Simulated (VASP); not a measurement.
A run of VASP 6.6.1 is set up as follows.

Contents of INCAR:

```
PREC = Accurate
ENCUT = 600
EDIFF = 1E-6
ISMEAR = -1
SIGMA = 0.05
LREAL = False
LASPH = True
NELM = 200
ALGO = Normal
ISIF = 2
LWAVE = False
LCHARG = False
ISPIN = 2
MAGMOM = 7 0
LORBIT = 11
LMAXMIX = 6
GGA = PS
NBANDS = 26
GGA_COMPAT = False
```

The input KPOINTS:

```
regular mesh
0
Gamma
  6 6 6
```

Contents of POSCAR:

```
GdCd
1.0
    3.7595867400      0.0000000000      0.0000000000
    0.0000000000      3.7595867400      0.0000000000
    0.0000000000      0.0000000000      3.7595867400
Gd Cd
1 1
Direct
    0.5000000000      0.5000000000      0.5000000000
    0.0000000000      0.0000000000      0.0000000000
```

Potentials or basis: VASP PAW PBE potentials, release 64 (Gd, Cd).

Command:

```console
$ cat potpaw_PBE.64/Gd/POTCAR potpaw_PBE.64/Cd/POTCAR > POTCAR
$ mpirun -np 1 vasp_std > vasp.out
```

Question: What does it give for the site moments?

Answer: Gd +6.92; Cd +0.01 μB.

Question: Estimate the pressure.

Answer: -2.1 GPa.

Caveat: the PAW data sets were made with another functional, which shifts forces and pressure a little. The state reached can hang on the start; a lower one may exist.

Time and hardware: the PBEsol single point behind this (2 atoms in its input) took 2.5 min of wall time on one MPI rank of Intel Xeon 8481C. The host was shared, so the time is rough.
